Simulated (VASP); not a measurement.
# La (P6/mmm) in VASP: further runs, part 2 of 2

VASP 6.6.1.

### 3 Relaxation of cell and atoms, PBEsol, target pressure 4 GPa, at which the enthalpy is minimised

Contents of INCAR:

```
PREC     = Accurate       # precision mode
ENCUT    = 600            # plane-wave cutoff, eV
EDIFF    = 1E-7           # SCF threshold, eV
ISMEAR   = -1             # smearing method
SIGMA    = 0.08           # smearing width, eV
LREAL    = F              # projectors in reciprocal space
LASPH    = T              # aspherical terms in the spheres
NELM     = 60             # most SCF steps
ALGO     = Normal         # electronic algorithm
ISIF     = 3              # what is computed and relaxed
LWAVE    = F              # write WAVECAR
LCHARG   = F              # write CHGCAR
GGA      = PS             # functional
IBRION   = 2              # ionic algorithm
NSW      = 32             # ionic steps
EDIFFG   = -0.005         # ionic threshold
PSTRESS  = 40.0
```

Contents of KPOINTS:

```
Automatic mesh
0
Gamma
  13 13 12
```

Contents of POSCAR:

```
La
1.0
    3.2856880742      0.0000000000      0.0000000000
   -1.6428440371      2.8454893412      0.0000000000
    0.0000000000      0.0000000000      3.2101033661
La
1
Direct
    0.0000000000      0.0000000000      0.0000000000
```

Potentials or basis: VASP PAW PBE potentials, release 64 (La).

Started as:

```
$ cat potpaw_PBE.64/La/POTCAR > POTCAR
$ mpirun -np 1 vasp_std > vasp.out
```

OUTCAR:

```text
PREC = Accurate
   ENCUT = 600
   EDIFF = 1E-7
   ISMEAR = -1
   LREAL = F
   LASPH = T
   NELM = 60
   ISIF = 3
   GGA = PS
   IBRION = 2
   NSW = 32
   EDIFFG = -0.005
   PSTRESS = 40.0

 ion  position               nearest neighbor table
   1  0.000  0.000  0.000-

  LATTYP: Found a hexagonal cell.
 ALAT       =     3.2856880742
 C/A-ratio  =     0.9769957749

  Lattice vectors:

 A1 = (   3.2856880742,   0.0000000000,   0.0000000000)
[... 520 lines left out ...]
------------------------ aborting loop because EDIFF is reached ----------------------------------------

  FORCE on cell =-STRESS in cart. coord.  units (eV):
  Direction    XX          YY          ZZ          XY          YZ          ZX
  --------------------------------------------------------------------------------------
  -------------------------------------------------------------------------------------
  Total        0.7487963      0.7487963      0.7555269      0.0000000     -0.0000000      0.0000000
  in kB       39.7980467     39.7980467     40.1557778      0.0000000     -0.0000000      0.0000000
  external PRESSURE =      -0.0827096 kB  Pullay stress =      40.0000000 kB

 VOLUME and BASIS-vectors are now :
 -----------------------------------------------------------------------------
  energy-cutoff  :      600.00
  volume of cell :       30.14
      direct lattice vectors                 reciprocal lattice vectors
     3.290174550  0.000000000  0.000000000     0.303935243  0.175477094 -0.000000000
    -1.645087275  2.849374743  0.000000000     0.000000000  0.350954188 -0.000000000
     0.000000000  0.000000000  3.215466456     0.000000000  0.000000000  0.310996869

 POSITION                                       TOTAL-FORCE (eV/Angst)
 -----------------------------------------------------------------------------------
      0.00000      0.00000      0.00000         0.000000      0.000000      0.000000
 -----------------------------------------------------------------------------------
    total drift:                                0.000000     -0.000000      0.000000

  FREE ENERGIE OF THE ION-ELECTRON SYSTEM (eV)
  ---------------------------------------------------
  free  energy   TOTEN  =        -5.0491158026 eV

  energy  without entropy=       -5.0053473471  energy(sigma->0) =       -5.02723157

  enthalpy is  TOTEN    =        -4.2965198103 eV   P V=        0.7525959923

 reached required accuracy - stopping structural energy minimisation
```

OSZICAR:

```text
N       E                     dE             d eps       ncg     rms          rms(c)
DAV:   1     0.985185359951E+02    0.98519E+02   -0.43000E+03  2654   0.183E+03
DAV:   2     0.846778170547E+00   -0.97672E+02   -0.96342E+02  4022   0.216E+02
DAV:   3    -0.473605894444E+01   -0.55828E+01   -0.53611E+01  3742   0.859E+01
[... 14 lines left out ...]
DAV:   3    -0.504911583077E+01    0.19125E-03   -0.10162E-03  5193   0.370E-01    0.166E-02
DAV:   4    -0.504911376491E+01    0.20659E-05   -0.30565E-05  4753   0.606E-02    0.110E-02
DAV:   5    -0.504911604231E+01   -0.22774E-05   -0.29620E-05  4744   0.459E-02    0.635E-03
DAV:   6    -0.504911576512E+01    0.27719E-06   -0.50989E-06  5037   0.268E-02    0.127E-03
DAV:   7    -0.504911580257E+01   -0.37444E-07   -0.45373E-07  3739   0.848E-03
   2 F= -.42965198E+01 E0= -.42746356E+01  d E =-.638351E-04
```

CONTCAR:

```text
La
   1.00000000000000
     3.2901745497532660    0.0000000000000000    0.0000000000000000
    -1.6450872748766330    2.8493747430049718    0.0000000000000000
     0.0000000000000000    0.0000000000000000    3.2154664557145205
  La
     1
Direct
     0.0000000000000000    0.0000000000000000    0.0000000000000000

  0.00000000E+00  0.00000000E+00  0.00000000E+00
```

It took 1.8 min on 1 thread of Intel Xeon 8481C, shared host; peak memory 0.22 GiB.

What came out:

- Free energy: -5.0491 eV
- Relaxed volume: 30.14 Å³/atom
- Relaxed cell: a = 3.290 Å, b = 3.290 Å, c = 3.215 Å, α = 90.00°, β = 90.00°, γ = 120.00°
- Space group after relaxing (to 0.1 Å): P6/mmm (No. 191)
- Energy change on relaxing (the run minimises the enthalpy): -3.4 meV/atom
- Ionic steps: 2
- Pressure after relaxing: 4.0 GPa
- Band gap on the k mesh: zero (an odd number of electrons rules out a gap without spin polarisation)

The path:
| step | energy change (eV) | largest force (eV/Å) | pressure (GPa) | volume (Å³) |
| --- | --- | --- | --- | --- |
| 1 | 0.0000 | 0.0000 | 4.16 | 30.01 |
| 2 | -0.0034 | 0.0000 | 3.99 | 30.14 |

Final structure:
```
La
1.0
     3.29017    0.00000    0.00000
    -1.64509    2.84937    0.00000
     0.00000    0.00000    3.21547
La
1
Direct
  0.00000 0.00000 0.00000
```

Caveat: the cell is relaxed towards a set pressure, so the run minimises the enthalpy, not the energy; the PAW data sets were made with another functional, which shifts forces and pressure a little; spin-orbit coupling is left out, which moves the levels of the heavy elements.

### 4 Single point, PBEsol

Contents of INCAR:

```
PREC     = Accurate       # precision mode
ENCUT    = 520            # plane-wave cutoff, eV
EDIFF    = 1E-7           # SCF threshold, eV
ISMEAR   = -1             # smearing method
SIGMA    = 0.08           # smearing width, eV
LREAL    = False          # projectors in reciprocal space
LASPH    = True           # aspherical terms in the spheres
NELM     = 60             # most SCF steps
ALGO     = Normal         # electronic algorithm
ISIF     = 2              # what is computed and relaxed
LWAVE    = False          # write WAVECAR
LCHARG   = False          # write CHGCAR
GGA      = PS             # functional
NBANDS   = 12             # bands
```

KPOINTS is that of step 3.

Contents of POSCAR:

```
La
1.0
    3.2863709126      0.0000000000      0.0000000000
   -1.6431854563      2.8460806966      0.0000000000
    0.0000000000      0.0000000000      3.2116710629
La
1
Direct
    0.0000000000      0.0000000000      0.0000000000
```

Potentials or basis: VASP PAW PBE potentials, release 64 (La).

Started as:

```
$ cat potpaw_PBE.64/La/POTCAR > POTCAR
$ mpirun -np 1 vasp_std > vasp.out
```

OUTCAR:

```text
PREC = Accurate
   ENCUT = 520
   EDIFF = 1E-7
   ISMEAR = -1
   LREAL = False
   LASPH = True
   NELM = 60
   ISIF = 2
   GGA = PS

 ion  position               nearest neighbor table
   1  0.000  0.000  0.000-

  LATTYP: Found a hexagonal cell.
 ALAT       =     3.2863709126
 C/A-ratio  =     0.9772698056

  Lattice vectors:

 A1 = (   3.2863709126,   0.0000000000,   0.0000000000)
[... 537 lines left out ...]
     10      12.4156      0.00000
     11      12.4196      0.00000
     12      12.4792      0.00000

 [... further k-points ...]

------------------------ aborting loop because EDIFF is reached ----------------------------------------

  FORCE on cell =-STRESS in cart. coord.  units (eV):
  Direction    XX          YY          ZZ          XY          YZ          ZX
  --------------------------------------------------------------------------------------
  -------------------------------------------------------------------------------------
  Total        0.7720540      0.7720540      0.7761620      0.0000000      0.0000000     -0.0000000
  in kB       41.1778284     41.1778284     41.3969265      0.0000000      0.0000000     -0.0000000
  external PRESSURE =      41.2508611 kB  Pullay stress =       0.0000000 kB

 VOLUME and BASIS-vectors are now :
 -----------------------------------------------------------------------------
  energy-cutoff  :      520.00
  volume of cell :       30.04
      direct lattice vectors                 reciprocal lattice vectors
     3.286370913  0.000000000  0.000000000     0.304287016  0.175680191  0.000000000
    -1.643185456  2.846080697  0.000000000     0.000000000  0.351360382  0.000000000
     0.000000000  0.000000000  3.211671063     0.000000000  0.000000000  0.311364390

 POSITION                                       TOTAL-FORCE (eV/Angst)
 -----------------------------------------------------------------------------------
      0.00000      0.00000      0.00000         0.000000      0.000000      0.000000
 -----------------------------------------------------------------------------------
    total drift:                                0.000000      0.000000      0.000000

  FREE ENERGIE OF THE ION-ELECTRON SYSTEM (eV)
  ---------------------------------------------------
  free  energy   TOTEN  =        -5.0463920820 eV

  energy  without entropy=       -5.0027724030  energy(sigma->0) =       -5.02458224
```

It took 37 s on 1 thread of AMD EPYC 7R43 (Zen 3), shared host; peak memory 0.16 GiB.

What came out:

| Quantity | Value |
| --- | --- |
| Free energy | -5.0464 eV |
| Pressure | 4.1 GPa |
| Band gap on the k mesh | zero (an odd number of electrons rules out a gap without spin polarisation) |

Levels at points of the mesh, in eV from the Fermi level:
| k point | band 2 | band 3 | band 4 | band 5 | band 6 | band 7 | band 8 | band 9 | band 10 | band 11 |
| --- | --- | --- | --- | --- | --- | --- | --- | --- | --- | --- |
| (0.00, 0.00, 0.00) | -15.19 | -14.83 | -14.83 | -2.67 | -1.35 | 1.45 | 1.89 | 1.89 | 2.65 | 2.65 |
| (0.00, 0.00, 0.50) | -17.73 | -14.58 | -14.58 | -0.50 | 1.20 | 1.65 | 2.39 | 2.39 | 2.74 | 2.74 |

Caveat: the cell stands under pressure; the PAW data sets were made with another functional, which shifts forces and pressure a little; spin-orbit coupling is left out, which moves the levels of the heavy elements.

### 5 Overview

| task | cell | cutoff (eV) | gap on the mesh (eV) | pressure (GPa) |
| --- | --- | --- | --- | --- |
| single point | a = 3.286, b = 3.286, c = 3.210 Å, angles 90.0, 90.0, 120.0°, 1 atom | 520 | none | 4.1 |
| relaxation of cell and atoms | relaxed to 4 GPa from a = 3.286, b = 3.286, c = 3.210 Å, angles 90.0, 90.0, 120.0°, 1 atom | 600 | none | 4.0 |
| single point | a = 3.286, b = 3.286, c = 3.212 Å, angles 90.0, 90.0, 120.0°, 1 atom | 520 | none | 4.1 |

Alike in all rows: level PBEsol; potentials or basis VASP PAW PBE potentials, release 64 (La); no spin polarisation; k mesh 13 × 13 × 12; smearing fermi-dirac 0.08 eV.

Caveats: the PAW data sets were made with another functional, which shifts forces and pressure a little; spin-orbit coupling is left out, which moves the levels of the heavy elements; the cell stands under pressure (at least some runs); the cell is relaxed towards a set pressure, so the run minimises the enthalpy, not the energy (at least some runs).

Total energies depend on the potentials used, so only differences within one code and one set of settings carry meaning.
